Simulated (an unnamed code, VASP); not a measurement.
## InO2 in VASP and in the unnamed code

INCAR

```
ALGO = Normal ; EDIFF = 1E-6
ENCUT = 600 ; GGA = PE
GGA_COMPAT = F ; ISIF = 2
ISMEAR = -1 ; LASPH = T
LCHARG = T ; LELF = T
LREAL = F ; LVHAR = T
LWAVE = F ; NBANDS = 20
NELM = 120 ; PREC = Accurate
SIGMA = 0.1
```

The input KPOINTS:

```
k-points
0
Gamma
  11 11 11
```

Contents of POSCAR:

```
InO2
1.0
    0.0000000000      2.6589890000      2.6589890000
    2.6589890000      0.0000000000      2.6589890000
    2.6589890000      2.6589890000      0.0000000000
O In
2 1
Direct
    0.2500000000      0.2500000000      0.2500000000
    0.7500000000      0.7500000000      0.7500000000
    0.0000000000      0.0000000000      0.0000000000
```

Input for the unnamed code:

```yaml
crystal:
  lattice:
    - [0.0, 2.658989, 2.658989]
    - [2.658989, 0.0, 2.658989]
    - [2.658989, 2.658989, 0.0]
  atoms:
    - { symbol: O, position: [0.25, 0.25, 0.25] }
    - { symbol: O, position: [0.75, 0.75, 0.75] }
    - { symbol: In, position: [0.0, 0.0, 0.0] }
  symmetry: { tolerance: 0.0003 }
kpoints:
  mp_grid: { grid: [11, 11, 11], shift: [0, 0, 0] }
  band_path:
    path:
      - [0.0, 0.0, 0.0]
      - [0.5, 0.0, 0.5]
      - [0.625, 0.25, 0.625]
      - [0.375, 0.375, 0.75]
      - [0.0, 0.0, 0.0]
      - [0.5, 0.5, 0.5]
      - [0.5, 0.25, 0.75]
      - [0.5, 0.0, 0.5]
    npoints: 8
magnetization:
  spin_polarized: false
scf:
  occupations: { method: fermi_dirac }
  lower_state_search: "off"
  max_iter: 200
hamiltonian:
  pseudopotentials: { kind: paw }
  xc: pbe
basis:
  ecutwfc: 420
  fft_grid_basis: typed
output:
  forces: true
  stress: true
  eigenvalues: true
  bader: true
  populations: true
  elf: true
  write_potential: true
  volumetric_format: npy
  dos:
    e_range: [-12, 8]
    de: 0.05
    projected: { site_lists: { In: [In], O: [O] } }
checkpoint:
  read: saved_state
```

Alike in both runs: task single point; functional PBE; k mesh 11 × 11 × 11; no spin polarisation.

|  | VASP | unnamed code |
| --- | --- | --- |
| version | VASP 6.6.1 | unnamed code |
| potentials or method | VASP PAW PBE potentials, release 64 (O, In_d), cutoff 600 eV | PAW plane waves |
| occupations | fermi-dirac, width 0.1 eV | fermi-dirac |
| valence electrons in the cell | 25 | 25 |

The unnamed code gave:

* pressure (GPa): -4.1

Task: What did VASP give for the same quantities?

Result: Pressure (GPa): -4.0.
